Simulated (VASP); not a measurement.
# Fe3PbO4 (P4/mmm) in VASP: further runs

Runs on Fe3PbO4. Level: PBE. Tasks: single point, relaxation of cell and atoms.

All numbers are computed with VASP 6.6.1; they aren't measurements. Logs are shortened: lines on timing, memory, paths and dates and some standing lists are left out, and cuts for length are marked.

**1. The cell of the first run**

Symmetry: P4/mmm, No. 123, tetragonal system. Conventional cell: a = 3.821 Å, b = 3.821 Å, c = 6.688 Å, α = 90.00°, β = 90.00°, γ = 90.00°. Within 3.1 Å of Fe (site symmetry 4/mmm) lie 8 O at 2.37 Å and 8 Fe at 2.97 Å. Within 2.5 Å of Fe (site symmetry 4mm) lie 4 O at 1.92 Å and 1 Fe at 2.47 Å. Within 3.6 Å of Pb (site symmetry 4/mmm) lie 8 O at 2.73 Å and 10 Fe at 3.34 to 3.43 Å. Within 2.5 Å of O (site symmetry 2mm) lie 4 Fe at 1.92 to 2.37 Å.

The cell was generated, and may not be a known phase.

**2. Single point, PBE, collinear spin, ferromagnetic start**

INCAR reads:

```
PREC     = Accurate       # precision mode
ENCUT    = 520            # plane-wave cutoff, eV
EDIFF    = 1E-7           # SCF threshold, eV
ISMEAR   = 0              # smearing method
SIGMA    = 0.1            # smearing width, eV
LREAL    = False          # projectors in reciprocal space
LASPH    = True           # aspherical terms in the spheres
NELM     = 150            # most SCF steps
ALGO     = Fast           # electronic algorithm
ISIF     = 2              # what is computed and relaxed
LWAVE    = False          # write WAVECAR
LCHARG   = False          # write CHGCAR
ISPIN    = 2              # spin polarisation
MAGMOM   = 3.77 2.79 2.79 0 0.18 0.18 0.18 0.18 # initial moments
LORBIT   = 11             # projections on sites
LMAXMIX  = 4              # l up to which the mixer works
GGA      = PE             # functional
NBANDS   = 45             # bands
```

KPOINTS reads:

```
regular mesh
0
Gamma
  8 8 6
```

POSCAR reads:

```
Fe3PbO4
1.0
    3.8209242174      0.0000000000      0.0000000000
    0.0000000000      3.8209242174      0.0000000000
    0.0000000000      0.0000000000      6.6877025975
Fe Pb O
3 1 4
Direct
    0.0000000000      0.0000000000      0.0000000000
    0.5000000000      0.5000000000      0.8149601043
    0.5000000000      0.5000000000      0.1850398957
    0.0000000000      0.0000000000      0.5000000000
    0.0000000000      0.5000000000      0.7906549661
    0.5000000000      0.0000000000      0.7906549661
    0.0000000000      0.5000000000      0.2093450339
    0.5000000000      0.0000000000      0.2093450339
```

Potentials or basis: VASP PAW PBE potentials, release 64 (Fe, Pb_d, O).

Started as:

```bash
$ cat potpaw_PBE.64/Fe/POTCAR potpaw_PBE.64/Pb_d/POTCAR potpaw_PBE.64/O/POTCAR > POTCAR
$ mpirun -np 1 vasp_std > vasp.out
```

OUTCAR:

```text
PREC = Accurate
   ENCUT = 520
   EDIFF = 1E-7
   ISMEAR = 0
   LREAL = False
   LASPH = True
   NELM = 150
   ISIF = 2
   ISPIN = 2
   LORBIT = 11
   GGA = PE

 ion  position               nearest neighbor table
   1  0.000  0.000  0.000-   5 2.37   6 2.37   7 2.37   8 2.37   5 2.37   7 2.37   6 2.37   8 2.37
                             2 2.97   3 2.97   2 2.97   3 2.97   2 2.97   3 2.97   2 2.97   3 2.97
   2  0.500  0.500  0.815-   5 1.92   6 1.92   6 1.92   5 1.92   3 2.47   1 2.97   1 2.97   1 2.97
                             1 2.97   4 3.43   4 3.43   4 3.43   4 3.43
   3  0.500  0.500  0.185-   7 1.92   8 1.92   8 1.92   7 1.92   2 2.47   1 2.97   1 2.97   1 2.97
                             1 2.97   4 3.43   4 3.43   4 3.43   4 3.43
   4  0.000  0.000  0.500-   5 2.73   6 2.73   7 2.73   8 2.73   5 2.73   7 2.73   6 2.73   8 2.73
                             1 3.34   1 3.34   3 3.43   2 3.43   2 3.43   3 3.43   2 3.43   3 3.43
   5  0.000  0.500  0.791-   2 1.92   2 1.92   1 2.37   1 2.37   4 2.73   4 2.73
   6  0.500  0.000  0.791-   2 1.92   2 1.92   1 2.37   1 2.37   4 2.73   4 2.73
   7  0.000  0.500  0.209-   3 1.92   3 1.92   1 2.37   1 2.37   4 2.73   4 2.73
   8  0.500  0.000  0.209-   3 1.92   3 1.92   1 2.37   1 2.37   4 2.73   4 2.73

  LATTYP: Found a simple tetragonal cell.
 ALAT       =     3.8209242174
 C/A-ratio  =     1.7502840195

  Lattice vectors:

 A1 = (   3.8209242174,   0.0000000000,   0.0000000000)
 A2 = (   0.0000000000,   3.8209242174,   0.0000000000)
 A3 = (   0.0000000000,   0.0000000000,   6.6877025975)

Analysis of symmetry for initial positions (statically):
=====================================================================
 Subroutine PRICEL returns:
 Original cell was already a primitive cell.

 Routine SETGRP: Setting up the symmetry group for a
 simple tetragonal supercell.

 Subroutine GETGRP returns: Found 16 space group operations
 (whereof 16 operations were pure point group operations)
 out of a pool of 16 trial point group operations.

The static configuration has the point symmetry D_4h.

Analysis of symmetry for dynamics (positions and initial velocities):
=====================================================================
 Subroutine PRICEL returns:
 Original cell was already a primitive cell.

 Routine SETGRP: Setting up the symmetry group for a
 simple tetragonal supercell.

 Subroutine GETGRP returns: Found 16 space group operations
 (whereof 16 operations were pure point group operations)
 out of a pool of 16 trial point group operations.

The dynamic configuration has the point symmetry D_4h.

Analysis of structural, dynamic, and magnetic symmetry:
=====================================================================
 Subroutine PRICEL returns:
 Original cell was already a primitive cell.

[... 171 lines left out ...]

 val. band max:        6.1153679682   @ k =   0.1250   0.0000   0.0000
 cond. band min:       6.1209200918   @ k =   0.1250   0.1250   0.5000
 fundamental gap:      0.0055521235
 Fermi energy:         6.1208978792

 spin component 1

 k-point     1 :       0.0000    0.0000    0.0000
  band No.  band energies     occupation
      1     -14.0212      1.00000
      2     -13.5410      1.00000
      3     -12.7516      1.00000
      4     -12.3790      1.00000
      5     -11.2549      1.00000
      6     -11.2487      1.00000
[... 1093 lines left out ...]
     42      11.4109      0.00000
     43      13.4396      0.00000

 [... further k-points ...]

 spin component 2

 k-point     1 :       0.0000    0.0000    0.0000
  band No.  band energies     occupation
      1     -13.6920      1.00000
      2     -13.1969      1.00000
      3     -12.4088      1.00000
      4     -11.9978      1.00000
      5     -11.2573      1.00000
      6     -11.2311      1.00000
[... 1093 lines left out ...]
     42      12.2395      0.00000
     43      13.8443      0.00000

 [... further k-points ...]

 [bands above 43 left out]

------------------------ aborting loop because EDIFF is reached ----------------------------------------

  FORCE on cell =-STRESS in cart. coord.  units (eV):
  Direction    XX          YY          ZZ          XY          YZ          ZX
  --------------------------------------------------------------------------------------
  -------------------------------------------------------------------------------------
  Total        0.4860407      0.4860407     -0.2383157      0.0000000     -0.0000000     -0.0000000
  in kB        7.9757114      7.9757114     -3.9106538      0.0000000     -0.0000000     -0.0000000
  external PRESSURE =       4.0135896 kB  Pullay stress =       0.0000000 kB

 VOLUME and BASIS-vectors are now :
 -----------------------------------------------------------------------------
  energy-cutoff  :      520.00
  volume of cell :       97.64
      direct lattice vectors                 reciprocal lattice vectors
     3.820924217  0.000000000  0.000000000     0.261716785  0.000000000  0.000000000
     0.000000000  3.820924217  0.000000000     0.000000000  0.261716785  0.000000000
     0.000000000  0.000000000  6.687702598     0.000000000  0.000000000  0.149528180

 POSITION                                       TOTAL-FORCE (eV/Angst)
 -----------------------------------------------------------------------------------
      0.00000      0.00000      0.00000         0.000000     -0.000000      0.000000
      1.91046      1.91046      5.45021         0.000000     -0.000000      0.028111
      1.91046      1.91046      1.23749        -0.000000     -0.000000     -0.028111
      0.00000      0.00000      3.34385         0.000000     -0.000000      0.000000
      0.00000      1.91046      5.28767         0.000000     -0.000000     -0.020174
      1.91046      0.00000      5.28767         0.000000      0.000000     -0.020174
      0.00000      1.91046      1.40004         0.000000     -0.000000      0.020174
      1.91046      0.00000      1.40004         0.000000      0.000000      0.020174
 -----------------------------------------------------------------------------------
    total drift:                                0.000000      0.000000      0.000000

  FREE ENERGIE OF THE ION-ELECTRON SYSTEM (eV)
  ---------------------------------------------------
  free  energy   TOTEN  =       -55.1208847870 eV

  energy  without entropy=      -55.1048204833  energy(sigma->0) =      -55.11285264

 total charge

# of ion       s       p       d       tot
------------------------------------------
    1        0.230   0.254   6.064   6.548
    2        0.417   0.541   6.181   7.139
    3        0.417   0.541   6.181   7.139
    4        1.511   0.411   9.858  11.779
    5        1.574   3.403   0.000   4.977
    6        1.574   3.403   0.000   4.977
    7        1.574   3.403   0.000   4.977
    8        1.574   3.403   0.000   4.977
--------------------------------------------------
tot          8.870  15.359  28.283  52.512

 magnetization (x)

# of ion       s       p       d       tot
------------------------------------------
    1        0.014   0.008   3.482   3.503
    2        0.018   0.005   2.862   2.885
    3        0.018   0.005   2.862   2.885
    4        0.005  -0.008   0.000  -0.003
    5        0.015   0.165   0.000   0.179
    6        0.015   0.165   0.000   0.179
    7        0.015   0.165   0.000   0.179
    8        0.015   0.165   0.000   0.179
--------------------------------------------------
tot          0.114   0.668   9.207   9.989
```

OSZICAR:

```text
N       E                     dE             d eps       ncg     rms          rms(c)
DAV:   1     0.747830739246E+03    0.74783E+03   -0.28182E+04 11016   0.167E+03
DAV:   2     0.639469616202E+02   -0.68388E+03   -0.62993E+03 11135   0.439E+02
[... 16 lines left out ...]
RMM:  19    -0.551208829743E+02   -0.24987E-06   -0.45419E-05 14706   0.401E-02    0.210E-02
RMM:  20    -0.551208854443E+02   -0.24700E-05   -0.21848E-05 12895   0.258E-02    0.218E-02
RMM:  21    -0.551208837242E+02    0.17201E-05   -0.49287E-06 13754   0.137E-02    0.103E-02
RMM:  22    -0.551208844039E+02   -0.67973E-06   -0.13787E-06 13440   0.659E-03    0.571E-03
RMM:  23    -0.551208847679E+02   -0.36396E-06   -0.33559E-07  9236   0.373E-03    0.260E-03
RMM:  24    -0.551208847870E+02   -0.19171E-07   -0.98233E-08  7159   0.216E-03
   1 F= -.55120885E+02 E0= -.55112853E+02  d E =-.160643E-01  mag=    10.1815
```

stdout:

```text
POSCAR found type information on POSCAR FePbO
 POSCAR found :  3 types and       8 ions
 scaLAPACK will be used
 LDA part: xc-table for (Slater+PW92), standard interpolation
 POSCAR, INCAR and KPOINTS ok, starting setup
 FFT: planning ... GRIDC
 FFT: planning ... GRID_SOFT
 FFT: planning ... GRID
 WAVECAR not read
 entering main loop
```

Wall time 11 min (1 thread of Oxide Virtual Turin-like, shared host); peak memory 0.46 GiB.

Results:

| Item | Value |
| --- | --- |
| Free energy | -55.1209 eV |
| Pressure | 0.4 GPa |
| Largest force | 0.028 eV/Å |
| Net moment | 10.18 μB per cell |
| Site moments | Fe +3.50, +2.88 (each value once); Pb -0.00; O +0.18 μB |
| Valence electrons inside the program's atomic spheres | Fe 6.55, 7.14 (each value once); Pb 11.78; O 4.98 |

Forces on the atoms (eV/Å):
```
Fe   0.000  0.000  0.000
Fe   0.000  0.000  0.028
Fe   0.000  0.000 -0.028
Pb   0.000  0.000  0.000
O    0.000  0.000 -0.020
O    0.000  0.000 -0.020
O    0.000  0.000  0.020
O    0.000  0.000  0.020
```

Stress tensor (GPa, compression positive):
```
 0.80  0.00  0.00
 0.00  0.80  0.00
 0.00  0.00 -0.39
```

Levels at points of the mesh, in eV from the Fermi level:
Spin up:
| k point | band 33 | band 34 | band 35 | band 36 | band 37 | band 38 | band 39 | band 40 | band 41 | band 42 |
| --- | --- | --- | --- | --- | --- | --- | --- | --- | --- | --- |
| (0.00, 0.00, 0.00) | -1.78 | -1.60 | -1.50 | -1.50 | -1.50 | 2.58 | 3.13 | 3.67 | 3.67 | 4.33 |
| (0.50, 0.00, 0.00) | -1.44 | -1.04 | -1.03 | -0.99 | -0.12 | 0.96 | 4.20 | 4.22 | 4.52 | 4.81 |
| (0.50, 0.50, 0.00) | -1.38 | -1.17 | -1.17 | 1.16 | 1.16 | 2.17 | 2.19 | 2.30 | 4.68 | 5.44 |
| (0.00, 0.00, 0.50) | -1.80 | -1.65 | -1.65 | -1.61 | -1.47 | 1.09 | 3.84 | 3.84 | 4.23 | 4.83 |
| (0.50, 0.00, 0.50) | -1.56 | -1.21 | -1.08 | -0.70 | -0.59 | 1.60 | 3.98 | 4.46 | 4.71 | 5.49 |
| (0.50, 0.50, 0.50) | -1.65 | -1.40 | -1.37 | 1.92 | 1.92 | 2.17 | 2.18 | 3.74 | 4.18 | 4.26 |
Spin down:
| k point | band 22 | band 23 | band 24 | band 25 | band 26 | band 27 | band 28 | band 29 | band 30 | band 31 |
| --- | --- | --- | --- | --- | --- | --- | --- | --- | --- | --- |
| (0.00, 0.00, 0.00) | -2.60 | -1.59 | -1.26 | -1.07 | -1.07 | -0.40 | -0.04 | 0.37 | 0.37 | 0.61 |
| (0.50, 0.00, 0.00) | -3.30 | -2.40 | -1.43 | -0.08 | 0.45 | 0.54 | 0.60 | 0.72 | 0.74 | 0.74 |
| (0.50, 0.50, 0.00) | -2.10 | -1.82 | -0.20 | -0.11 | 0.23 | 0.23 | 0.85 | 0.96 | 0.98 | 0.98 |
| (0.00, 0.00, 0.50) | -2.20 | -1.95 | -1.26 | -0.92 | -0.92 | -0.40 | -0.23 | 0.18 | 0.18 | 0.61 |
| (0.50, 0.00, 0.50) | -2.20 | -1.71 | -1.40 | -0.34 | -0.10 | 0.42 | 0.54 | 0.73 | 0.75 | 0.81 |
| (0.50, 0.50, 0.50) | -1.99 | -1.80 | -0.34 | -0.19 | 0.21 | 0.70 | 0.70 | 0.72 | 0.72 | 1.07 |

Caveat: spin-orbit coupling is left out, which moves the levels of the heavy elements; semilocal functionals often make such compounds metallic where correlation or magnetic order opens a gap, which also shifts bond lengths; the run started ferromagnetic, and an antiferromagnetic order may lie lower in energy. With open d or f shells a metallic result of PBE can be an artefact of self-interaction; +U or a hybrid may open a gap.

**3. Relaxation of cell and atoms, PBE, collinear spin, ferromagnetic start**

This run uses another cell than the first one, of 11.80 Å³/atom.

INCAR reads:

```
SYSTEM = Fe3PbO4
ALGO     = Normal         ! electronic algorithm
EDIFF    = 1E-7           ! SCF threshold, eV
EDIFFG   = -0.08          ! ionic threshold
ENCUT    = 600            ! plane-wave cutoff, eV
GGA      = PE             ! functional
GGA_COMPAT= .FALSE.      
IBRION   = 2              ! ionic algorithm
ISIF     = 3              ! what is computed and relaxed
ISMEAR   = 0              ! smearing method
ISPIN    = 2              ! spin polarisation
LASPH    = .TRUE.         ! aspherical terms in the spheres
LCHARG   = .FALSE.        ! write CHGCAR
LMAXMIX  = 4              ! l up to which the mixer works
LORBIT   = 11             ! projections on sites
LREAL    = .FALSE.        ! projectors in reciprocal space
LWAVE    = .FALSE.        ! write WAVECAR
MAGMOM   = 4 4 4 0 0 0 0 0 ! initial moments
NELM     = 200            ! most SCF steps
NELMIN   = 4            
NSW      = 36             ! ionic steps
PREC     = Accurate       ! precision mode
SIGMA    = 0.15           ! smearing width, eV
```

KPOINTS reads:

```
k-points
0
G
  4 4 1
  0 0 0
```

POSCAR reads:

```
Fe3PbO4
1.0
    2.8490677700      0.0000000000      0.0000000000
    0.0000000000      2.8490677700      0.0000000000
    0.0000000000      0.0000000000     11.6271121700
Fe Pb O
3 1 4
Direct
    0.5000000000      0.5000000000      0.2627250000
    0.5000000000      0.5000000000      0.5000000000
    0.5000000000      0.5000000000      0.7372750000
    0.5000000000      0.5000000000      0.0000000000
    0.0000000000      0.0000000000      0.8575239800
    0.0000000000      0.0000000000      0.1424760200
    0.0000000000      0.0000000000      0.3809790000
    0.0000000000      0.0000000000      0.6190210000
```

Potentials or basis: VASP PAW PBE potentials, release 64 (Fe, Pb_d, O).

Started as:

```bash
$ cat potpaw_PBE.64/Fe/POTCAR potpaw_PBE.64/Pb_d/POTCAR potpaw_PBE.64/O/POTCAR > POTCAR
$ mpirun -np 1 vasp_std > vasp.out
```

It took 19 min on 1 thread of Oxide Virtual Turin-like, shared host; peak memory 0.27 GiB.

It converged, with:

| Quantity | Value |
| --- | --- |
| Free energy | -51.7737 eV |
| Relaxed volume | 11.34 Å³/atom |
| Relaxed cell | a = 2.739 Å, b = 2.739 Å, c = 12.090 Å, α = 90.00°, β = 90.00°, γ = 90.00° |
| Space group after relaxing (to 0.1 Å) | P4/mmm (No. 123) |
| Energy gained by relaxing | 111.5 meV/atom |
| Ionic steps | 10 |
| Pressure after relaxing | 0.3 GPa |
| Largest force after relaxing | 0.066 eV/Å |
| Net moment | 12.53 μB per cell |
| Site moments | Fe +3.60, +3.62 (each value once); Pb +0.00; O +0.29, +0.37 (each value once) μB |
| Valence electrons inside the program's atomic spheres | Fe 6.62, 6.61 (each value once); Pb 12.15; O 4.93, 4.91 (each value once) |

Forces in eV/Å, atoms in the order of the input:
```
Fe   0.000  0.000  0.066
Fe   0.000  0.000  0.000
Fe   0.000  0.000 -0.066
Pb   0.000  0.000  0.000
O    0.000  0.000  0.009
O    0.000  0.000 -0.009
O    0.000  0.000  0.038
O    0.000  0.000 -0.038
```

Stress tensor (GPa, compression positive):
```
 0.97  0.00  0.00
 0.00  0.97  0.00
 0.00  0.00 -0.95
```

The path:
```tsv
step	energy change (eV)	largest force (eV/Å)	pressure (GPa)	volume (Å³)
1	0.0000	1.2929	-8.17	94.38
2	-0.3167	1.0284	3.85	86.38
3	-0.3194	1.0592	2.74	86.96
4	-0.4278	0.5330	1.15	87.55
5	-0.4636	0.5656	-0.26	88.31
6	-0.5632	0.6600	-0.67	88.57
7	-0.7869	0.7663	-0.35	89.20
8	-0.7990	0.7760	0.48	89.37
9	-0.8768	0.3476	0.27	90.21
10	-0.8920	0.0660	0.33	90.72
```

Final structure:
```
Fe Pb O
1.0
     2.73936    0.00000    0.00000
     0.00000    2.73936    0.00000
     0.00000    0.00000   12.08994
Fe Pb O
3 1 4
Direct
  0.50000 0.50000 0.27010
  0.50000 0.50000 0.50000
  0.50000 0.50000 0.72990
  0.50000 0.50000 0.00000
  0.00000 0.00000 0.81060
  0.00000 0.00000 0.18940
  0.00000 0.00000 0.39686
  0.00000 0.00000 0.60314
```

Levels at points of the mesh, in eV from the Fermi level:
Spin up:
```tsv
k point	band 33	band 34	band 35	band 36	band 37	band 38	band 39	band 40	band 41	band 42
(0.00, 0.00, 0.00)	-1.21	-0.67	-0.67	-0.11	-0.11	0.81	1.93	4.07	5.43	7.77
(0.50, 0.00, 0.00)	-1.24	-1.21	-0.47	-0.29	-0.06	0.07	2.94	6.45	6.96	7.22
(0.50, 0.50, 0.00)	-0.64	-0.54	-0.43	-0.41	-0.41	-0.26	-0.26	4.07	5.40	6.04
```
Spin down:
```csv
k point,band 22,band 23,band 24,band 25,band 26,band 27,band 28,band 29
"(0.00, 0.00, 0.00)",-1.49,-1.33,-1.25,-1.04,-0.13,0.27,1.17,1.30
"(0.50, 0.00, 0.00)",-1.08,-0.84,-0.80,-0.53,-0.25,0.59,0.92,0.99
"(0.50, 0.50, 0.00)",-0.64,-0.64,-0.58,-0.24,0.07,1.25,1.25,1.30
```

Caveat: the k points lie up to 0.57 Å⁻¹ apart in the final cell; spin-orbit coupling is left out, which moves the levels of the heavy elements; semilocal functionals often make such compounds metallic where correlation or magnetic order opens a gap, which also shifts bond lengths; the run started ferromagnetic, and an antiferromagnetic order may lie lower in energy; the relaxation stopped at a loose force limit of 0.08 eV/Å, so its end isn't a converged minimum. With open d or f shells a metallic result of PBE can be an artefact of self-interaction; +U or a hybrid may open a gap.
